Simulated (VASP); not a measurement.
# SrO (rock salt type) in VASP: settings compared

The runs below take SrO (rock salt type) through single point, with HSE06, PBE0.

Program: VASP 6.6.1. These are calculated values, not measurements. Logs are shortened: lines on timing, memory, paths and dates and some standing lists are left out, and cuts for length are marked.

### Step 1. The cell of the first run

The structure is cubic, space group Fm-3m (No. 225). The conventional cell has a = 5.217 Å, b = 5.217 Å, c = 5.217 Å, α = 90.00°, β = 90.00°, γ = 90.00°. Sr (site symmetry m-3m) has 6 O at 2.61 Å within 3.4 Å. Within 3.4 Å of O (site symmetry m-3m) lie 6 Sr at 2.61 Å.

### Step 2. Single point, HSE06

Input file POSCAR:

```
SrO
1.0
    0.0000000000      2.6086379372      2.6086379372
    2.6086379372      0.0000000000      2.6086379372
    2.6086379372      2.6086379372      0.0000000000
Sr O
1 1
Direct
    0.0000000000      0.0000000000      0.0000000000
    0.5000000000      0.5000000000      0.5000000000
```

Input file INCAR.step1:

```
ALGO = Normal
EDIFF = 1E-5
ENCUT = 520
GGA = PE
ISIF = 2
ISMEAR = -1
LASPH = T
LCHARG = F
LREAL = F
LWAVE = T
NBANDS = 15
NELM = 80
PREC = Accurate
SIGMA = 0.05
```

Input file INCAR.step2:

```
ALGO = Normal
EDIFF = 1E-7
ENCUT = 520
GGA = PE
HFSCREEN = 0.2079
ISIF = 2
ISMEAR = -1
ISTART = 1
LASPH = T
LCHARG = F
LHFCALC = T
LREAL = F
LWAVE = F
NBANDS = 15
NELM = 80
PREC = Accurate
PRECFOCK = Normal
SIGMA = 0.05
```

Input file KPOINTS:

```
k-points
0
Gamma
  4 4 4
```

Potentials or basis: VASP PAW PBE potentials, release 64 (Sr_sv, O).

On the command line:

```sh
$ cat potpaw_PBE.64/Sr_sv/POTCAR potpaw_PBE.64/O/POTCAR > POTCAR
$ cp INCAR.step1 INCAR
$ mpirun -np 1 vasp_std > vasp.out
$ cp INCAR.step2 INCAR
$ mpirun -np 1 vasp_std > vasp.out
```

OUTCAR:

```text
EDIFF = 1E-7
   ENCUT = 520
   GGA = PE
   HFSCREEN = 0.2079
   ISIF = 2
   ISMEAR = -1
   ISTART = 1
   LASPH = T
   LHFCALC = T
   LREAL = F
   NELM = 80
   PREC = Accurate
   PRECFOCK = Normal

 ion  position               nearest neighbor table
   1  0.000  0.000  0.000-   2 2.61   2 2.61   2 2.61   2 2.61   2 2.61   2 2.61
   2  0.500  0.500  0.500-   1 2.61   1 2.61   1 2.61   1 2.61   1 2.61   1 2.61

  LATTYP: Found a face centered cubic cell.
 ALAT       =     5.2172758744

  Lattice vectors:

 A1 = (   0.0000000000,   2.6086379372,   2.6086379372)
 A2 = (   2.6086379372,   0.0000000000,   2.6086379372)
 A3 = (   2.6086379372,   2.6086379372,   0.0000000000)

Analysis of symmetry for initial positions (statically):
=====================================================================
 Subroutine PRICEL returns:
 Original cell was already a primitive cell.

 Routine SETGRP: Setting up the symmetry group for a
 face centered cubic supercell.

 Subroutine GETGRP returns: Found 48 space group operations
 (whereof 48 operations were pure point group operations)
 out of a pool of 48 trial point group operations.

The static configuration has the point symmetry O_h .

Analysis of symmetry for dynamics (positions and initial velocities):
=====================================================================
 Subroutine PRICEL returns:
 Original cell was already a primitive cell.

 Routine SETGRP: Setting up the symmetry group for a
 face centered cubic supercell.

 Subroutine GETGRP returns: Found 48 space group operations
 (whereof 48 operations were pure point group operations)
 out of a pool of 48 trial point group operations.

The dynamic configuration has the point symmetry O_h .

 Subroutine INISYM returns: Found 48 space group operations
 (whereof 48 operations are pure point group operations),
 and found     1 'primitive' translations

----------------------------------------------------------------------------------------

                                     Primitive cell

  volume of cell :      35.5035

  direct lattice vectors                    reciprocal lattice vectors
     0.000000000  2.608637937  2.608637937    -0.191670907  0.191670907  0.191670907
     2.608637937  0.000000000  2.608637937     0.191670907 -0.191670907  0.191670907
     2.608637937  2.608637937  0.000000000     0.191670907  0.191670907 -0.191670907

  length of vectors
     3.689171150  3.689171150  3.689171150     0.331983750  0.331983750  0.331983750

  position of ions in fractional coordinates (direct lattice)
     0.000000000  0.000000000  0.000000000
     0.500000000  0.500000000  0.500000000

  ion indices of the primitive-cell ions
   primitive index   ion index
                 1           1
                 2           2

----------------------------------------------------------------------------------------

 KPOINTS: k-points

Automatic generation of k-mesh.
 Grid dimensions read from file:
 generate k-points for:    4    4    4

 Generating k-lattice:

  Cartesian coordinates                     Fractional coordinates (reciprocal lattice)
    -0.047917727  0.047917727  0.047917727     0.250000000  0.000000000  0.000000000
     0.047917727 -0.047917727  0.047917727     0.000000000  0.250000000  0.000000000
     0.047917727  0.047917727 -0.047917727     0.000000000  0.000000000  0.250000000

  Length of vectors
     0.082995937  0.082995937  0.082995937

  Shift w.r.t. Gamma in fractional coordinates (k-lattice)
     0.000000000  0.000000000  0.000000000

 Subroutine IBZKPT returns following result:
 ===========================================

 Found      8 irreducible k-points:

 Following reciprocal coordinates:
            Coordinates               Weight
  0.000000  0.000000  0.000000      1.000000
  0.250000  0.000000  0.000000      8.000000
  0.500000  0.000000  0.000000      4.000000
  0.250000  0.250000  0.000000      6.000000
  0.500000  0.250000  0.000000     24.000000
 -0.250000  0.250000  0.000000     12.000000
  0.500000  0.500000  0.000000      3.000000
 -0.250000  0.500000  0.250000      6.000000
   k-points           NKPTS =      8   k-points in BZ     NKDIM =     64   number of bands    NBANDS=     15
   number of dos      NEDOS =    301   number of ions     NIONS =      2
   total plane-waves  NPLWV =  21952
   dimension x,y,z NGX =    28 NGY =   28 NGZ =   28
   dimension x,y,z NGXF=    56 NGYF=   56 NGZF=   56
   ions per type =               1   1
   NGX,Y,Z   is equivalent  to a cutoff of  12.62, 12.62, 12.62 a.u.
   NGXF,Y,Z  is equivalent  to a cutoff of  25.24, 25.24, 25.24 a.u.
 SYSTEM =  unknown system
   PREC   = accura    normal or accurate (medium, high low for compatibility)
   ISTART =      1    job   : 0-new  1-cont  2-samecut
   ICHARG =      0    charge: 1-file 2-atom 10-const
   ISPIN  =      1    spin polarized calculation?
   LNONCOLLINEAR =      F non collinear calculations
   LSORBIT =      F    spin-orbit coupling
   LASPH  =      T    aspherical Exc in radial PAW
   ENCUT  =  520.0 eV  38.22 Ry    6.18 a.u.   6.86  6.86  6.86*2*pi/ulx,y,z
   NELM   =     80;   NELMIN=  2; NELMDL=  0     # of ELM steps
   EDIFF  = 0.1E-06   stopping-criterion for ELM
   LREAL  =      F    real-space projection
   EDIFFG = 0.1E-05   stopping-criterion for IOM
   NSW    =      0    number of steps for IOM
   IBRION =     -1    ionic relax: 0-MD 1-quasi-New 2-CG
   NFREE  =      0    steps in history (QN), initial steepest desc. (CG)
   ISIF   =      2    stress and relaxation
   ISYM   =      3    0-nonsym 1-usesym 2-fastsym
   POTIM  = 0.5000    time-step for ionic-motion
   TEBEG  =    0.0;   TEEND  =   0.0 temperature during run
   PSTRESS=    0.0 pullay stress
   NELECT =      16.0000    total number of electrons
   NUPDOWN=      -1.0000    fix difference up-down
   EMIN   =  10.00;   EMAX   =-10.00  energy-range for DOS
   EFERMI =   0.00;   METHOD = LEGACY
   ISMEAR =    -1;   SIGMA  =   0.05  broadening in eV -4-tet -1-fermi 0-gaus
   EFERMI_NEDOS =   21; number of points for ismear=-14 and -15
   IALGO  =     38    algorithm
   IMIX   =      1    mixing-type and parameters
     AMIX     =   0.40;   BMIX     =  1.00
     AMIX_MAG =   1.60;   BMIX_MAG =  1.00
  volume/ion in A,a.u.               =      17.75       119.79
  Fermi-wavevector in a.u.,A,eV,Ry     =   1.255137  2.371864 21.434184  1.575368
  Thomas-Fermi vector in A             =   2.388908
   LORBIT       =      0    0 simple, 1 ext, 2 COOP (PROOUT), +10 PAW based schemes
   GGA     = PE    functional components
   LHFCALC =     T    Hartree Fock is set to
   PRECFOCK=normal    Normal, Fast or Accurate (Low or Medium for compatibility)
   ENCUT4O =  -1.0   cutoff for four orbital integrals eV
   NKREDX  =     1    reduce k-point grid by
   NKREDY  =     1    reduce k-point grid by
   NKREDZ  =     1    reduce k-point grid by
   AEXX    =    0.2500 exact exchange contribution
   HFSCREEN=    0.2079 screening length (either q_TF or 0.3 A-1)
   HFSCREENC=   0.2079 screening length for correlation (either q_TF or 0.3 A-1)
   ENCUTFOCK=  -1.0 apply spherical cutoff to Coloumb kernel
   IVDW    =     0    specifies the selected vdW correction
   LEPSILON=     F    determine dielectric tensor
   LRPA    =     F    only Hartree local field effects (RPA)
 non-spin polarized calculation
  energy-cutoff  :      520.00
  volume of cell :       35.50
 maximum number of plane-waves:       982
  NGX = 24; NGY = 24; NGZ = 24

 number of electron      16.0000002 magnetization

 Free energy of the ion-electron system (eV)
  ---------------------------------------------------
  ext. energy  EPLUGINS =         0.00000000
  ---------------------------------------------------
  free energy    TOTEN  =       -14.17323389 eV

  energy without entropy =      -14.17323389  energy(sigma->0) =      -14.17323389

 E-fermi :   1.5551     XC(G=0):  -8.1027

 val. band max:        0.4138722666   @ k =   0.0000   0.0000   0.0000
 cond. band min:       5.1604578989   @ k =   0.5000   0.5000   0.0000
 fundamental gap:      4.7465856323
 Fermi energy:         1.5550637823

 k-point     1 :       0.0000    0.0000    0.0000
  band No.  band energies     occupation
      1     -34.0876      2.00000
      2     -16.0923      2.00000
      3     -14.4804      2.00000
      4     -14.4804      2.00000
      5     -14.4804      2.00000
      6       0.4139      2.00000
      7       0.4139      2.00000
      8       0.4139      2.00000
      9       5.5508      0.00000
     10       8.1676      0.00000
     11       8.1676      0.00000
     12       8.1676      0.00000
     13      10.3225      0.00000
     14      10.3225      0.00000
     15      14.4554      0.00000

 k-point     2 :       0.2500    0.0000    0.0000
  band No.  band energies     occupation
      1     -34.0270      2.00000
      2     -16.8255      2.00000
      3     -14.5153      2.00000
      4     -14.5153      2.00000
      5     -13.8835      2.00000
      6      -0.8470      2.00000
      7      -0.1864      2.00000
      8      -0.1864      2.00000
      9       7.7347      0.00000
     10       7.9600      0.00000
     11       9.3127      0.00000
     12       9.3127      0.00000
     13      11.7543      0.00000
     14      11.7543      0.00000
     15      17.4608      0.00000
[... 77 lines left out ...]
      3     -15.3658      2.00000
      4     -14.8189      2.00000
      5     -14.8189      2.00000
      6      -0.1427      2.00000
      7       0.2825      2.00000
      8       0.2825      2.00000
      9       5.1605      0.00000
     10       9.6224      0.00000
     11      12.1476      0.00000
     12      12.1551      0.00000
     13      13.1042      0.00000
     14      13.1043      0.00000
     15      15.3907      0.00000

 k-point     8 :      -0.2500    0.5000    0.2500
  band No.  band energies     occupation
      1     -33.9286      2.00000
      2     -16.5834      2.00000
      3     -15.0981      2.00000
      4     -15.0981      2.00000
      5     -14.0470      2.00000
      6      -0.7199      2.00000
      7      -0.0905      2.00000
      8      -0.0905      2.00000
      9       7.9076      0.00000
     10       7.9076      0.00000
     11      10.4949      0.00000
     12      13.1211      0.00000
     13      13.3519      0.00000
     14      14.5128      0.00000
     15      16.4780      0.00000

------------------------ aborting loop because EDIFF is reached ----------------------------------------

  FORCE on cell =-STRESS in cart. coord.  units (eV):
  Direction    XX          YY          ZZ          XY          YZ          ZX
  --------------------------------------------------------------------------------------
  -------------------------------------------------------------------------------------
  Total       -0.5925651     -0.5925651     -0.5925651     -0.0000000      0.0000000      0.0000000
  in kB      -26.7408520    -26.7408520    -26.7408520     -0.0000000      0.0000000      0.0000000
  external PRESSURE =     -26.7408520 kB  Pullay stress =       0.0000000 kB

 VOLUME and BASIS-vectors are now :
 -----------------------------------------------------------------------------
  energy-cutoff  :      520.00
  volume of cell :       35.50
      direct lattice vectors                 reciprocal lattice vectors
     0.000000000  2.608637937  2.608637937    -0.191670907  0.191670907  0.191670907
     2.608637937  0.000000000  2.608637937     0.191670907 -0.191670907  0.191670907
     2.608637937  2.608637937  0.000000000     0.191670907  0.191670907 -0.191670907

 POSITION                                       TOTAL-FORCE (eV/Angst)
 -----------------------------------------------------------------------------------
      0.00000      0.00000      0.00000         0.000000      0.000000      0.000000
      2.60864      2.60864      2.60864         0.000000      0.000000     -0.000000
 -----------------------------------------------------------------------------------
    total drift:                                0.000001      0.000001      0.000001

  FREE ENERGIE OF THE ION-ELECTRON SYSTEM (eV)
  ---------------------------------------------------
  free  energy   TOTEN  =       -14.1732338941 eV

  energy  without entropy=      -14.1732338941  energy(sigma->0) =      -14.17323389
```

Wall time 2.9 min (1 thread of Intel Xeon 6975P-C (Granite Rapids), shared host); peak memory 0.26 GiB.

What came out:

```
Free energy            : -14.1732 eV
Pressure               : -2.7 GPa
Band gap on the k mesh : 4.75 eV (least direct gap 4.88 eV)
```

Caveat: the k points lie up to 0.52 Å⁻¹ apart; the PAW data sets were made with another functional, which shifts forces and pressure a little. A k mesh can miss the band edges.

(Continued in part 2 of 2.)
